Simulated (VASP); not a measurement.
# CdF2 (Fm-3m) in VASP: single point with LDA

Aim: the single point of CdF2 with LDA.

All numbers are computed with VASP 6.6.1; they aren't measurements. Logs are shortened: lines on timing, memory, paths and dates and some standing lists are left out, and cuts for length are marked.

## 1. The cell of the first run

Symmetry: Fm-3m, No. 225, cubic system. Conventional cell: a = 5.388 Å, b = 5.388 Å, c = 5.388 Å, α = 90.00°, β = 90.00°, γ = 90.00°. Within 3.1 Å of Cd (site symmetry m-3m) lie 8 F at 2.33 Å. Within 3.1 Å of F (site symmetry -43m) lie 4 Cd at 2.33 Å and 6 F at 2.69 Å.

## 2. Single point, LDA

INCAR reads:

```
SYSTEM = CdF2
  ALGO = Normal
  EDIFF = 1E-6
  ENCUT = 600
  GGA_COMPAT = .False.
  ISIF = 2
  ISMEAR = 0
  LASPH = .True.
  LCHARG = .False.
  LREAL = .False.
  LWAVE = .False.
  NBANDS = 20
  NELM = 120
  PREC = Accurate
  SIGMA = 0.01
```

KPOINTS reads:

```
k-points
0
Gamma
  6 6 6
  0 0 0
```

POSCAR reads:

```
CdF2
1.0
    3.8098910000      0.0000000000      0.0000000000
    1.9049455000      3.2994623916      0.0000000000
    1.9049455000      1.0998207972      3.1107629752
Cd F
1 2
Direct
    0.0000000000      0.0000000000      0.0000000000
    0.2500000000      0.2500000000      0.2500000000
    0.7500000000      0.7500000000      0.7500000000
```

Potentials or basis: VASP PAW LDA potentials, release 64 (Cd, F).

On the command line:

```bash
> cat potpaw_LDA.64/Cd/POTCAR potpaw_LDA.64/F/POTCAR > POTCAR
> mpirun -np 1 vasp_std > vasp.out
```

OUTCAR:

```text
SYSTEM = CdF2
   EDIFF = 1E-6
   ENCUT = 600
   ISIF = 2
   ISMEAR = 0
   LASPH = .True.
   LREAL = .False.
   NELM = 120
   PREC = Accurate

 ion  position               nearest neighbor table
   1  0.000  0.000  0.000-   3 2.33   2 2.33   2 2.33   3 2.33   3 2.33   2 2.33   3 2.33   2 2.33

   2  0.250  0.250  0.250-   1 2.33   1 2.33   1 2.33   1 2.33
   3  0.750  0.750  0.750-   1 2.33   1 2.33   1 2.33   1 2.33

  LATTYP: Found a face centered cubic cell.
 ALAT       =     5.3879995233

  Lattice vectors:

 A1 = (   3.8098910000,   0.0000000000,   0.0000000000)
 A2 = (   1.9049455000,   3.2994623916,   0.0000000000)
 A3 = (   1.9049455000,   1.0998207972,   3.1107629752)

Analysis of symmetry for initial positions (statically):
=====================================================================
 Subroutine PRICEL returns:
 Original cell was already a primitive cell.

 Routine SETGRP: Setting up the symmetry group for a
 face centered cubic supercell.

 Subroutine GETGRP returns: Found 48 space group operations
 (whereof 48 operations were pure point group operations)
 out of a pool of 48 trial point group operations.

The static configuration has the point symmetry O_h .

Analysis of symmetry for dynamics (positions and initial velocities):
=====================================================================
 Subroutine PRICEL returns:
 Original cell was already a primitive cell.

 Routine SETGRP: Setting up the symmetry group for a
 face centered cubic supercell.

 Subroutine GETGRP returns: Found 48 space group operations
 (whereof 48 operations were pure point group operations)
 out of a pool of 48 trial point group operations.

The dynamic configuration has the point symmetry O_h .

 Subroutine INISYM returns: Found 48 space group operations
 (whereof 48 operations are pure point group operations),
 and found     1 'primitive' translations

----------------------------------------------------------------------------------------

                                     Primitive cell

  volume of cell :      39.1041

  direct lattice vectors                    reciprocal lattice vectors
     3.809891000  0.000000000  0.000000000     0.262474701 -0.151539839 -0.107154848
     1.904945500  3.299462392  0.000000000     0.000000000  0.303079678 -0.107154848
     1.904945500  1.099820797  3.110762975     0.000000000  0.000000000  0.321464544

  length of vectors
     3.809891000  3.809891000  3.809891000     0.321464544  0.321464544  0.321464544

  position of ions in fractional coordinates (direct lattice)
     0.000000000  0.000000000  0.000000000
     0.250000000  0.250000000  0.250000000
     0.750000000  0.750000000  0.750000000

  ion indices of the primitive-cell ions
   primitive index   ion index
                 1           1
                 2           2
                 3           3

----------------------------------------------------------------------------------------

 KPOINTS: k-points

Automatic generation of k-mesh.
 Grid dimensions read from file:
 generate k-points for:    6    6    6

 Generating k-lattice:

  Cartesian coordinates                     Fractional coordinates (reciprocal lattice)
     0.043745783 -0.025256640 -0.017859141     0.166666667 -0.000000000 -0.000000000
     0.000000000  0.050513280 -0.017859141     0.000000000  0.166666667  0.000000000
     0.000000000  0.000000000  0.053577424     0.000000000  0.000000000  0.166666667

  Length of vectors
     0.053577424  0.053577424  0.053577424

  Shift w.r.t. Gamma in fractional coordinates (k-lattice)
     0.000000000  0.000000000  0.000000000

 Subroutine IBZKPT returns following result:
 ===========================================

 Found     16 irreducible k-points:

 Following reciprocal coordinates:
            Coordinates               Weight
  0.000000  0.000000  0.000000      1.000000
  0.166667  0.000000  0.000000      8.000000
  0.333333 -0.000000 -0.000000      8.000000
  0.500000 -0.000000  0.000000      4.000000
  0.166667  0.166667  0.000000      6.000000
  0.333333  0.166667 -0.000000     24.000000
[... 8 lines left out ...]
 -0.333333  0.333333  0.166667     24.000000
 -0.333333  0.500000  0.166667     12.000000
   k-points           NKPTS =     16   k-points in BZ     NKDIM =     16   number of bands    NBANDS=     20
   number of dos      NEDOS =    301   number of ions     NIONS =      3
   total plane-waves  NPLWV =  27000
   dimension x,y,z NGX =    30 NGY =   30 NGZ =   30
   dimension x,y,z NGXF=    60 NGYF=   60 NGZF=   60
   ions per type =               1   2
   NGX,Y,Z   is equivalent  to a cutoff of  13.09, 13.09, 13.09 a.u.
   NGXF,Y,Z  is equivalent  to a cutoff of  26.18, 26.18, 26.18 a.u.
 SYSTEM =  CdF2
   PREC   = accura    normal or accurate (medium, high low for compatibility)
   ISTART =      0    job   : 0-new  1-cont  2-samecut
   ICHARG =      2    charge: 1-file 2-atom 10-const
   ISPIN  =      1    spin polarized calculation?
   LNONCOLLINEAR =      F non collinear calculations
   LSORBIT =      F    spin-orbit coupling
   LASPH  =      T    aspherical Exc in radial PAW
   ENCUT  =  600.0 eV  44.10 Ry    6.64 a.u.   7.61  7.61  7.61*2*pi/ulx,y,z
   NELM   =    120;   NELMIN=  2; NELMDL= -5     # of ELM steps
   EDIFF  = 0.1E-05   stopping-criterion for ELM
   LREAL  =      F    real-space projection
   EDIFFG = 0.1E-04   stopping-criterion for IOM
   NSW    =      0    number of steps for IOM
   IBRION =     -1    ionic relax: 0-MD 1-quasi-New 2-CG
   NFREE  =      0    steps in history (QN), initial steepest desc. (CG)
   ISIF   =      2    stress and relaxation
   ISYM   =      2    0-nonsym 1-usesym 2-fastsym
   POTIM  = 0.5000    time-step for ionic-motion
   TEBEG  =    0.0;   TEEND  =   0.0 temperature during run
   PSTRESS=    0.0 pullay stress
   NELECT =      26.0000    total number of electrons
   NUPDOWN=      -1.0000    fix difference up-down
   EMIN   =  10.00;   EMAX   =-10.00  energy-range for DOS
   EFERMI =   0.00;   METHOD = LEGACY
   ISMEAR =     0;   SIGMA  =   0.01  broadening in eV -4-tet -1-fermi 0-gaus
   EFERMI_NEDOS =   21; number of points for ismear=-14 and -15
   IALGO  =     38    algorithm
   IMIX   =      4    mixing-type and parameters
     AMIX     =   0.40;   BMIX     =  1.00
     AMIX_MAG =   1.60;   BMIX_MAG =  1.00
  volume/ion in A,a.u.               =      13.03        87.96
  Fermi-wavevector in a.u.,A,eV,Ry     =   1.428867  2.700167 27.778473  2.041660
  Thomas-Fermi vector in A             =   2.548882
   LORBIT       =      0    0 simple, 1 ext, 2 COOP (PROOUT), +10 PAW based schemes
   GGA     = CA    functional components
   LHFCALC =     F    Hartree Fock is set to
   AEXX    =    0.0000 exact exchange contribution
   IVDW    =     0    specifies the selected vdW correction
   LEPSILON=     F    determine dielectric tensor
   LRPA    =     F    only Hartree local field effects (RPA)
 non-spin polarized calculation
 Gauss-broadening in eV      SIGMA  =   0.01
  energy-cutoff  :      600.00
  volume of cell :       39.10
 maximum number of plane-waves:      1315
   NGX = 15   NGY = 15   NGZ = 15

 number of electron      25.9999977 magnetization

 Free energy of the ion-electron system (eV)
  ---------------------------------------------------
  ext. energy  EPLUGINS =         0.00000000
  ---------------------------------------------------
  free energy    TOTEN  =       -12.71912640 eV

  energy without entropy =      -12.71912640  energy(sigma->0) =      -12.71912640

 E-fermi :  -1.5783     XC(G=0): -11.1269

 val. band max:       -1.6843831193   @ k =  -0.3333   0.5000   0.1667
 cond. band min:       1.1339556389   @ k =   0.0000   0.0000   0.0000
 fundamental gap:      2.8183387582
 Fermi energy:        -1.5782603213

 k-point     1 :       0.0000    0.0000    0.0000
  band No.  band energies     occupation
      1     -22.1110      2.00000
      2     -20.9286      2.00000
      3      -7.3057      2.00000
      4      -7.3057      2.00000
      5      -7.3057      2.00000
      6      -6.0246      2.00000
[... 12 lines left out ...]
     19      17.8697      0.00000
     20      17.8697      0.00000

 k-point     2 :       0.1667    0.0000    0.0000
  band No.  band energies     occupation
      1     -22.0185      2.00000
      2     -21.0115      2.00000
      3      -7.2019      2.00000
      4      -7.2019      2.00000
      5      -7.0063      2.00000
      6      -6.0543      2.00000
[... 12 lines left out ...]
     19      17.2330      0.00000
     20      17.2330      0.00000

 k-point     3 :       0.3333   -0.0000   -0.0000
  band No.  band energies     occupation
      1     -21.7847      2.00000
      2     -21.2205      2.00000
      3      -7.0161      2.00000
      4      -7.0161      2.00000
      5      -6.2777      2.00000
      6      -6.0335      2.00000
[... 12 lines left out ...]
     19      16.4354      0.00000
     20      17.2072      0.00000

 k-point     4 :       0.5000   -0.0000    0.0000
  band No.  band energies     occupation
      1     -21.5359      2.00000
      2     -21.4543      2.00000
      3      -6.9497      2.00000
      4      -6.9497      2.00000
      5      -5.9523      2.00000
      6      -5.9523      2.00000
[... 12 lines left out ...]
     19      16.1328      0.00000
     20      16.6590      0.00000

 k-point     5 :       0.1667    0.1667    0.0000
  band No.  band energies     occupation
      1     -21.9915      2.00000
      2     -21.0328      2.00000
      3      -7.1475      2.00000
      4      -7.1475      2.00000
      5      -6.9298      2.00000
      6      -6.1896      2.00000
[... 12 lines left out ...]
     19      18.1291      0.00000
     20      18.4185      0.00000
[... 169 lines left out ...]
      6      -5.9017      2.00000
[... 12 lines left out ...]
     19      17.5048      0.00000
     20      19.3808      0.00000

 k-point    14 :       0.5000    0.3333    0.1667
  band No.  band energies     occupation
      1     -21.6580      2.00000
      2     -21.3115      2.00000
      3      -6.8361      2.00000
      4      -6.6725      2.00000
      5      -6.4238      2.00000
      6      -6.0398      2.00000
[... 12 lines left out ...]
     19      17.3092      0.00000
     20      19.4150      0.00000

 k-point    15 :      -0.3333    0.3333    0.1667
  band No.  band energies     occupation
      1     -21.4867      2.00000
      2     -21.4662      2.00000
      3      -6.7844      2.00000
      4      -6.5654      2.00000
      5      -6.2143      2.00000
      6      -6.1135      2.00000
[... 12 lines left out ...]
     19      16.9105      0.00000
     20      19.7996      0.00000

 k-point    16 :      -0.3333    0.5000    0.1667
  band No.  band energies     occupation
      1     -21.5396      2.00000
      2     -21.3994      2.00000
      3      -6.8834      2.00000
      4      -6.2959      2.00000
      5      -6.2352      2.00000
      6      -6.1786      2.00000
[... 12 lines left out ...]
     19      18.2062      0.00000
     20      18.7040      0.00000

------------------------ aborting loop because EDIFF is reached ----------------------------------------

  FORCE on cell =-STRESS in cart. coord.  units (eV):
  Direction    XX          YY          ZZ          XY          YZ          ZX
  --------------------------------------------------------------------------------------
  -------------------------------------------------------------------------------------
  Total       -1.2001756     -1.2001756     -1.2001756     -0.0000000      0.0000000      0.0000000
  in kB      -49.1736808    -49.1736808    -49.1736808     -0.0000000      0.0000000      0.0000000
  external PRESSURE =     -49.1736808 kB  Pullay stress =       0.0000000 kB

 VOLUME and BASIS-vectors are now :
 -----------------------------------------------------------------------------
  energy-cutoff  :      600.00
  volume of cell :       39.10
      direct lattice vectors                 reciprocal lattice vectors
     3.809891000  0.000000000  0.000000000     0.262474701 -0.151539839 -0.107154848
     1.904945500  3.299462392  0.000000000     0.000000000  0.303079678 -0.107154848
     1.904945500  1.099820797  3.110762975     0.000000000  0.000000000  0.321464544

 POSITION                                       TOTAL-FORCE (eV/Angst)
 -----------------------------------------------------------------------------------
      0.00000      0.00000      0.00000         0.000000     -0.000000      0.000000
      1.90495      1.09982      0.77769        -0.000000     -0.000000     -0.000000
      5.71484      3.29946      2.33307         0.000000      0.000000      0.000000
 -----------------------------------------------------------------------------------
    total drift:                               -0.000000      0.000000     -0.000000

  FREE ENERGIE OF THE ION-ELECTRON SYSTEM (eV)
  ---------------------------------------------------
  free  energy   TOTEN  =       -12.7191264006 eV

  energy  without entropy=      -12.7191264006  energy(sigma->0) =      -12.71912640
```

It used 22 s of CPU time on 1 thread of Intel Xeon 8481C (shared host).

Results:

```yaml
Free_energy: -12.7191 eV
Pressure: -4.9 GPa
Band_gap_on_the_k_mesh: 2.82 eV (least direct gap 3.28 eV)
```

Caveat: the cell stands under tension.
